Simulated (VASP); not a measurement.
Input of a VASP 6.6.1 run:

INCAR

```
PREC = Accurate ; ENCUT = 600
EDIFF = 1E-6 ; ISMEAR = 0
SIGMA = 0.1 ; LREAL = False
LASPH = True ; NELM = 80
ALGO = Fast ; ISIF = 3
LWAVE = False ; LCHARG = False
GGA = PE ; IBRION = 2
NSW = 100 ; EDIFFG = -0.01
```

The input KPOINTS:

```
regular mesh
0
Gamma
  12 12 8
```

Contents of POSCAR:

```
Ti3Si2
1.0
    4.3089893724      0.0000000000      0.0000000000
   -2.1544946862      3.7316942611      0.0000000000
    0.0000000000      0.0000000000      5.4358958623
Ti Si
3 2
Direct
    0.0000000000      0.0000000000      0.7595771411
    0.0000000000      0.0000000000      0.2404228589
    0.6666666667      0.3333333333      0.0000000000
    0.6666666667      0.3333333333      0.5000000000
    0.3333333333      0.6666666667      0.0000000000
```

Potentials or basis: VASP PAW PBE potentials, release 64 (Ti_sv, Si).

Run with:

```sh
$ cat potpaw_PBE.64/Ti_sv/POTCAR potpaw_PBE.64/Si/POTCAR > POTCAR
$ mpirun -np 1 vasp_std > vasp.out
```

Question: What does it give for the relaxed volume?

Answer: 17.50 Å³/atom.

Question: Estimate the space group after relaxing (to 0.1 Å).

Answer: P-6m2 (No. 187).

Final structure:
```
CELL_PARAMETERS angstrom
4.31367 0.00000 0.00000
-2.15683 3.73575 0.00000
0.00000 0.00000 5.43039
ATOMIC_POSITIONS crystal
Ti 0.00000 0.00000 0.76067
Ti 0.00000 0.00000 0.23933
Ti 0.66667 0.33333 0.00000
Si 0.66667 0.33333 0.50000
Si 0.33333 0.66667 0.00000
```

The PBE cell relaxation behind this (5 atoms in its input) took 54 min on one MPI rank of Intel Xeon Platinum 8259CL (Skylake/Cascade Lake). The host was shared with other jobs.
